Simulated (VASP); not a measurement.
# C in VASP: a series of runs

C is run at these levels: LDA; tasks: single point.

Everything below comes from runs of VASP 6.6.1. Logs are shortened: lines on timing, memory, paths and dates and some standing lists are left out, and cuts for length are marked.

## (1) The cell of the first run

The cell holds a slab with vacuum, 2 atoms: a = 2.326 Å, b = 2.326 Å, c = 28.000 Å, α = 90.00°, β = 90.00°, γ = 120.00°.

## (2) Single point, LDA

File INCAR:

```
PREC = Accurate ; ENCUT = 520
EDIFF = 1E-6 ; ISMEAR = 0
SIGMA = 0.1 ; LREAL = F
LASPH = T ; NELM = 120
ALGO = Normal ; ISIF = 2
LWAVE = F ; LCHARG = F
LDIPOL = T ; IDIPOL = 3
DIPOL = 0.5 0.5 0.500 ; GGA = CA
NBANDS = 11 ; GGA_COMPAT = F
NELMDL = -8
```

File KPOINTS:

```
Automatic mesh
0
Gamma
  21 21 1
```

File POSCAR:

```
C
1.0
    2.3260000000      0.0000000000      0.0000000000
   -1.1630000000      2.0143750892      0.0000000000
    0.0000000000      0.0000000000     28.0000000000
C
2
Direct
    0.3333333333      0.6666666667      0.5178571429
    0.6666666667      0.3333333333      0.4821428571
```

Potentials or basis: VASP PAW LDA potentials, release 64 (C).

Launch:

```
cat potpaw_LDA.64/C/POTCAR > POTCAR
mpirun -np 1 vasp_std > vasp.out
```

OUTCAR:

```text
PREC = Accurate
   ENCUT = 520
   EDIFF = 1E-6
   ISMEAR = 0
   LREAL = F
   LASPH = T
   NELM = 120
   ISIF = 2
   GGA = CA
   NELMDL = -8

 ion  position               nearest neighbor table
   1  0.333  0.667  0.518-   2 1.67   2 1.67   2 1.67
   2  0.667  0.333  0.482-   1 1.67   1 1.67   1 1.67

  LATTYP: Found a hexagonal cell.
 ALAT       =     2.3260000000
 C/A-ratio  =    12.0378331900

  Lattice vectors:

 A1 = (   2.3260000000,   0.0000000000,   0.0000000000)
 A2 = (  -1.1630000000,   2.0143750892,   0.0000000000)
 A3 = (   0.0000000000,   0.0000000000,  28.0000000000)

Analysis of symmetry for initial positions (statically):
=====================================================================
 Subroutine PRICEL returns:
 Original cell was already a primitive cell.

 Routine SETGRP: Setting up the symmetry group for a
 hexagonal supercell.

 Subroutine GETGRP returns: Found 12 space group operations
 (whereof 12 operations were pure point group operations)
 out of a pool of 24 trial point group operations.

The static configuration has the point symmetry D_3d.

Analysis of symmetry for dynamics (positions and initial velocities):
=====================================================================
 Subroutine PRICEL returns:
 Original cell was already a primitive cell.

 Routine SETGRP: Setting up the symmetry group for a
 hexagonal supercell.

 Subroutine GETGRP returns: Found 12 space group operations
 (whereof 12 operations were pure point group operations)
 out of a pool of 24 trial point group operations.

The dynamic configuration has the point symmetry D_3d.

 Subroutine INISYM returns: Found 12 space group operations
 (whereof 12 operations are pure point group operations),
 and found     1 'primitive' translations

----------------------------------------------------------------------------------------

                                     Primitive cell

  volume of cell :     131.1922

  direct lattice vectors                    reciprocal lattice vectors
     2.326000000  0.000000000  0.000000000     0.429922614  0.248215937  0.000000000
    -1.163000000  2.014375089  0.000000000     0.000000000  0.496431874  0.000000000
     0.000000000  0.000000000 28.000000000     0.000000000  0.000000000  0.035714286

  length of vectors
     2.326000000  2.326000000 28.000000000     0.496431874  0.496431874  0.035714286

  position of ions in fractional coordinates (direct lattice)
     0.333333333  0.666666667  0.517857143
     0.666666667  0.333333333  0.482142857

  ion indices of the primitive-cell ions
   primitive index   ion index
                 1           1
                 2           2

----------------------------------------------------------------------------------------

 KPOINTS: Automatic mesh

Automatic generation of k-mesh.
 Grid dimensions read from file:
 generate k-points for:   21   21    1

 Generating k-lattice:

  Cartesian coordinates                     Fractional coordinates (reciprocal lattice)
     0.020472505  0.011819807  0.000000000     0.047619048 -0.000000000  0.000000000
     0.000000000  0.023639613  0.000000000     0.000000000  0.047619048  0.000000000
     0.000000000  0.000000000  0.035714286     0.000000000  0.000000000  1.000000000

  Length of vectors
     0.023639613  0.023639613  0.035714286

  Shift w.r.t. Gamma in fractional coordinates (k-lattice)
     0.000000000  0.000000000  0.000000000

 Subroutine IBZKPT returns following result:
 ===========================================

 Found     48 irreducible k-points:

 Following reciprocal coordinates:
            Coordinates               Weight
  0.000000  0.000000  0.000000      1.000000
  0.047619  0.000000  0.000000      6.000000
  0.095238  0.000000  0.000000      6.000000
  0.142857  0.000000  0.000000      6.000000
  0.190476  0.000000  0.000000      6.000000
  0.238095  0.000000  0.000000      6.000000
[... 16 lines left out ...]
  0.142857  0.095238  0.000000     12.000000
  0.190476  0.095238  0.000000     12.000000
 [... further k-points ...]
   k-points           NKPTS =     48   k-points in BZ     NKDIM =     48   number of bands    NBANDS=     11
   number of dos      NEDOS =    301   number of ions     NIONS =      2
   total plane-waves  NPLWV =  68040
   dimension x,y,z NGX =    18 NGY =   18 NGZ =  210
   dimension x,y,z NGXF=    36 NGYF=   36 NGZF=  420
   ions per type =               2
   NGX,Y,Z   is equivalent  to a cutoff of  12.87, 12.87, 12.47 a.u.
   NGXF,Y,Z  is equivalent  to a cutoff of  25.73, 25.73, 24.94 a.u.
 SYSTEM =  unknown system
   PREC   = accura    normal or accurate (medium, high low for compatibility)
   ISTART =      0    job   : 0-new  1-cont  2-samecut
   ICHARG =      2    charge: 1-file 2-atom 10-const
   ISPIN  =      1    spin polarized calculation?
   LNONCOLLINEAR =      F non collinear calculations
   LSORBIT =      F    spin-orbit coupling
   LASPH  =      T    aspherical Exc in radial PAW
   ENCUT  =  520.0 eV  38.22 Ry    6.18 a.u.   4.32  4.32 52.06*2*pi/ulx,y,z
   NELM   =    120;   NELMIN=  2; NELMDL= -8     # of ELM steps
   EDIFF  = 0.1E-05   stopping-criterion for ELM
   LREAL  =      F    real-space projection
   EDIFFG = 0.1E-04   stopping-criterion for IOM
   NSW    =      0    number of steps for IOM
   IBRION =     -1    ionic relax: 0-MD 1-quasi-New 2-CG
   NFREE  =      0    steps in history (QN), initial steepest desc. (CG)
   ISIF   =      2    stress and relaxation
   ISYM   =      2    0-nonsym 1-usesym 2-fastsym
   POTIM  = 0.5000    time-step for ionic-motion
   TEBEG  =    0.0;   TEEND  =   0.0 temperature during run
   PSTRESS=    0.0 pullay stress
   NELECT =       8.0000    total number of electrons
   NUPDOWN=      -1.0000    fix difference up-down
   EMIN   =  10.00;   EMAX   =-10.00  energy-range for DOS
   EFERMI =   0.00;   METHOD = LEGACY
   ISMEAR =     0;   SIGMA  =   0.10  broadening in eV -4-tet -1-fermi 0-gaus
   EFERMI_NEDOS =   21; number of points for ismear=-14 and -15
   IALGO  =     38    algorithm
   IMIX   =      4    mixing-type and parameters
     AMIX     =   0.40;   BMIX     =  1.00
     AMIX_MAG =   1.60;   BMIX_MAG =  1.00
  volume/ion in A,a.u.               =      65.60       442.66
  Fermi-wavevector in a.u.,A,eV,Ry     =   0.644370  1.217683  5.649316  0.415213
  Thomas-Fermi vector in A             =   1.711676
   LORBIT       =      0    0 simple, 1 ext, 2 COOP (PROOUT), +10 PAW based schemes
   GGA     = CA    functional components
   LHFCALC =     F    Hartree Fock is set to
   AEXX    =    0.0000 exact exchange contribution
   IVDW    =     0    specifies the selected vdW correction
   LEPSILON=     F    determine dielectric tensor
   LRPA    =     F    only Hartree local field effects (RPA)
 non-spin polarized calculation
 Gauss-broadening in eV      SIGMA  =   0.10
  energy-cutoff  :      520.00
  volume of cell :      131.19
 maximum number of plane-waves:      3639
 NGX is ok and might be reduce to    18

 number of electron       8.0000000 magnetization

 dipolmoment           0.000000      0.000000     -0.000000 electrons x Angstroem

 Free energy of the ion-electron system (eV)
  ---------------------------------------------------
  ext. energy  EPLUGINS =         0.00000000
  ---------------------------------------------------
  free energy    TOTEN  =       -12.96089551 eV

  energy without entropy =      -12.95223742  energy(sigma->0) =      -12.95656646

 E-fermi :  -5.2620     XC(G=0):  -1.9574

 val. band max:       -5.2961014872   @ k =   0.2857   0.0476   0.0000
 cond. band min:      -5.2476600110   @ k =   0.3810   0.1429   0.0000
 fundamental gap:      0.0484414762
 Fermi energy:        -5.2620477946

 k-point     1 :       0.0000    0.0000    0.0000
  band No.  band energies     occupation
      1     -23.4848      2.00000
      2     -13.1438      2.00000
      3      -6.7601      2.00000
      4      -2.1010      0.00000
      5      -2.1010      0.00000
      6       0.8013      0.00000
      7       1.2086      0.00000
      8       1.5330      0.00000
      9       1.7587      0.00000
     10       2.4028      0.00000
     11       2.7755      0.00000

 k-point     2 :       0.0476    0.0000    0.0000
  band No.  band energies     occupation
      1     -23.4182      2.00000
      2     -13.0787      2.00000
      3      -6.7007      2.00000
      4      -2.4226      0.00000
      5      -2.2429      0.00000
      6       0.8840      0.00000
      7       1.2890      0.00000
      8       1.6157      0.00000
      9       1.8425      0.00000
     10       2.4839      0.00000
     11       2.8590      0.00000

 k-point     3 :       0.0952    0.0000    0.0000
  band No.  band energies     occupation
      1     -23.2188      2.00000
      2     -12.8840      2.00000
      3      -6.5258      2.00000
      4      -3.3009      0.00000
      5      -2.6214      0.00000
      6       1.1312      0.00000
      7       1.5284      0.00000
      8       1.8631      0.00000
      9       2.0938      0.00000
     10       2.7182      0.00000
     11       3.0197      0.00000
[... 267 lines left out ...]
 k-point    23 :       0.1429    0.0952    0.0000
  band No.  band energies     occupation
      1     -22.2254      2.00000
      2     -11.9260      2.00000
      3      -6.2320      2.00000
      4      -5.7247      2.00000
      5      -4.5148      0.00000
      6       2.3412      0.00000
      7       2.3625      0.00000
      8       2.9077      0.00000
      9       3.1499      0.00000
     10       3.3501      0.00000
     11       3.5846      0.00000

 k-point    24 :       0.1905    0.0952    0.0000
  band No.  band energies     occupation
      1     -21.6330      2.00000
      2     -11.3685      2.00000
      3      -7.6733      2.00000
      4      -5.4308      1.98301
      5      -5.0858      0.01270
      6       1.9752      0.00000
      7       3.0981      0.00000
      8       3.4437      0.00000
      9       3.6462      0.00000
     10       3.8884      0.00000
     11       4.1036      0.00000

 [... further k-points ...]

------------------------ aborting loop because EDIFF is reached ----------------------------------------

 vacuum level on the upper side and lower side of the slab       (xc-potential included)        -0.009        -0.009

  FORCE on cell =-STRESS in cart. coord.  units (eV):
  Direction    XX          YY          ZZ          XY          YZ          ZX
  --------------------------------------------------------------------------------------
  -------------------------------------------------------------------------------------
  Total        0.6065204      0.6065204     -6.8808148     -0.0000000     -0.0000000     -0.0000000
  in kB        7.4070951      7.4070951    -84.0315492     -0.0000000     -0.0000000     -0.0000000
  external PRESSURE =     -23.0724530 kB  Pullay stress =       0.0000000 kB

 VOLUME and BASIS-vectors are now :
 -----------------------------------------------------------------------------
  energy-cutoff  :      520.00
  volume of cell :      131.19
      direct lattice vectors                 reciprocal lattice vectors
     2.326000000  0.000000000  0.000000000     0.429922614  0.248215937  0.000000000
    -1.163000000  2.014375089  0.000000000     0.000000000  0.496431874  0.000000000
     0.000000000  0.000000000 28.000000000     0.000000000  0.000000000  0.035714286

 POSITION                                       TOTAL-FORCE (eV/Angst)
 -----------------------------------------------------------------------------------
     -0.00000      1.34292     14.50000         0.000000      0.000000     -6.866834
      1.16300      0.67146     13.50000        -0.000000     -0.000000      6.866834
 -----------------------------------------------------------------------------------
    total drift:                                0.000000      0.000000      0.000000

  FREE ENERGIE OF THE ION-ELECTRON SYSTEM (eV)
  ---------------------------------------------------
  free  energy   TOTEN  =       -12.9608955091 eV

  energy  without entropy=      -12.9522374198  energy(sigma->0) =      -12.95656646

 vacuum level on the upper side and lower side of the slab         1.429         1.429
```

It took 2.2 min on 1 thread of Intel Xeon (Emerald Rapids), shared host; peak memory 0.22 GiB.

Results:

| Item | Value |
| --- | --- |
| Free energy | -12.9609 eV |
| Largest force | 6.867 eV/Å |
| Band gap on the k mesh | zero (bands 4 and 5 overlap by 3.82 eV) |

Forces in eV/Å, atoms in the order of the input:
```
C    0.000  0.000 -6.867
C    0.000  0.000  6.867
```

## (3) Single point, LDA

This run uses another cell than the first one.

INCAR, as its differences from that of step 2:

```diff
@@ -7,4 +7,3 @@
 LDIPOL = T ; IDIPOL = 3
-DIPOL = 0.5 0.5 0.500 ; GGA = CA
-NBANDS = 11 ; GGA_COMPAT = F
-NELMDL = -8
+DIPOL = 0.5 0.5 0.500 ; NBANDS = 11
+GGA_COMPAT = F ; NELMDL = -8
```

KPOINTS is that of step 2.

File POSCAR:

```
C
1.0
    2.3890000000      0.0000000000      0.0000000000
   -1.1945000000      2.0689346896      0.0000000000
    0.0000000000      0.0000000000     28.0000000000
C
2
Direct
    0.3333333333      0.6666666667      0.5153035714
    0.6666666667      0.3333333333      0.4846964286
```

Potentials or basis: VASP PAW LDA potentials, release 64 (C).

Launch:

```
cat potpaw_LDA.64/C/POTCAR > POTCAR
mpirun -np 1 vasp_std > vasp.out
```

Wall time 2.1 min (1 thread of Intel Xeon (Emerald Rapids), shared host); peak memory 0.22 GiB.

Results (log left out):

```yaml
Free_energy: -14.1664 eV
Largest_force: 9.386 eV/Å
Band_gap_on_the_k_mesh: zero (bands 4 and 5 overlap by 2.30 eV)
```

Forces in eV/Å, atoms in the order of the input:
```
C    0.000  0.000 -9.386
C    0.000  0.000  9.386
```

Levels at points of the mesh, in eV from the Fermi level:
| k point | band 2 | band 3 | band 4 | band 5 | band 6 | band 7 |
| --- | --- | --- | --- | --- | --- | --- |
| (0.00, 0.00, 0.00) | -7.38 | -0.59 | 1.91 | 1.91 | 5.45 | 5.80 |

## (4) Single point, LDA

This run uses another cell than the first one.

File INCAR:

```
ALGO     = Normal         # electronic algorithm
DIPOL    = 0.5 0.5 0.500
EDIFF    = 1E-6           # SCF threshold, eV
ENCUT    = 520            # plane-wave cutoff, eV
GGA      = CA             # functional
GGA_COMPAT= False        
IDIPOL   = 3            
ISIF     = 2              # what is computed and relaxed
ISMEAR   = 0              # smearing method
LASPH    = True           # aspherical terms in the spheres
LCHARG   = False          # write CHGCAR
LDIPOL   = True         
LREAL    = False          # projectors in reciprocal space
LWAVE    = False          # write WAVECAR
NBANDS   = 11             # bands
NELM     = 120            # most SCF steps
NELMDL   = -8           
PREC     = Accurate       # precision mode
SIGMA    = 0.1            # smearing width, eV
```

File KPOINTS:

```
k-points
0
Gamma
  21 21 1
```

File POSCAR:

```
C
1.0
    2.3890000000      0.0000000000      0.0000000000
   -1.1945000000      2.0689346896      0.0000000000
    0.0000000000      0.0000000000     28.0000000000
C
2
Direct
    0.3333333333      0.6666666667      0.5076607143
    0.6666666667      0.3333333333      0.4923392857
```

Launch:

```
cat potpaw_LDA.64/C/POTCAR > POTCAR
mpirun -np 1 vasp_std > vasp.out
```

Wall time 2.5 min (1 thread of Intel Xeon 8481C, shared host); peak memory 0.22 GiB.

Results (log left out):

* Free energy: -18.4590 eV
* Largest force: 7.748 eV/Å
* Band gap on the k mesh: zero (filled and empty bands touch)

Forces on the atoms (eV/Å):
```
C    0.000  0.000 -7.748
C    0.000  0.000  7.748
```

Levels at points of the mesh, in eV from the Fermi level:
```tsv
k point	band 1	band 2	band 3	band 4	band 5	band 6	band 7	band 8	band 9
(0.00, 0.00, 0.00)	-19.28	-7.65	-1.06	-1.06	2.01	4.40	4.63	5.04	5.09
```

## (5) Overview

```tsv
cell	gap on the mesh (eV)	largest force (eV/Å)
a = 2.326, b = 2.326, c = 28.000 Å, angles 90.0, 90.0, 120.0°, 2 atoms, atomic positions A	none	6.87
a = 2.389, b = 2.389, c = 28.000 Å, angles 90.0, 90.0, 120.0°, 2 atoms, atomic positions B	none	9.39
a = 2.389, b = 2.389, c = 28.000 Å, angles 90.0, 90.0, 120.0°, 2 atoms, atomic positions C	none	7.75
```

Alike in all rows: task single point; level LDA; potentials or basis VASP PAW LDA potentials, release 64 (C); no spin polarisation; k mesh 21 × 21 × 1; cutoff (eV) 520; smearing gaussian 0.1 eV.

Total energies depend on the potentials used, so only differences within one code and one set of settings carry meaning.

The gap in the log of VASP goes by the Fermi energy; the results here count the filled bands.